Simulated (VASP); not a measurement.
Input of a VASP 6.6.1 run:

The input INCAR:

```
  PREC = Accurate
  ENCUT = 600
  EDIFF = 1E-6
  ISMEAR = -1
  SIGMA = 0.05
  LREAL = False
  LASPH = True
  NELM = 120
  ALGO = Normal
  ISIF = 2
  LWAVE = False
  LCHARG = False
  GGA = PS
  NBANDS = 16
  GGA_COMPAT = False
```

KPOINTS

```
Automatic mesh
0
Gamma
  5 5 5
```

File POSCAR:

```
CdO
1.0
    0.0000000000      2.3495000000      2.3495000000
    2.3495000000      0.0000000000      2.3495000000
    2.3495000000      2.3495000000      0.0000000000
Cd O
1 1
Direct
    0.0000000000      0.0000000000      0.0000000000
    0.5100000000      0.5000000000      0.5000000000
```

Potentials or basis: VASP PAW PBE potentials, release 64 (Cd, O).

Command:

```console
$ cat potpaw_PBE.64/Cd/POTCAR potpaw_PBE.64/O/POTCAR > POTCAR
$ mpirun -np 1 vasp_std > vasp.out
```

Question: Predict the pressure.

Answer: 0.7 GPa.

Question: Estimate the band gap on the k mesh.

Answer: Zero (band 9 reaches 1.75 eV, above the bottom of band 10 at 1.35 eV).

Question: Estimate the largest force.

Answer: 0.120 eV/Å.

Forces on the atoms (eV/Å):
```
Cd   0.000  0.085  0.085
O    0.000 -0.085 -0.085
```

Caveat: the k points lie up to 0.46 Å⁻¹ apart; the PAW data sets were made with another functional, which shifts forces and pressure a little.

Time and hardware: the PBEsol single point behind this (2 atoms in its input) took 34 s (wall time) on one MPI rank of Intel Xeon 8259CL. The host was shared, so the time is rough.
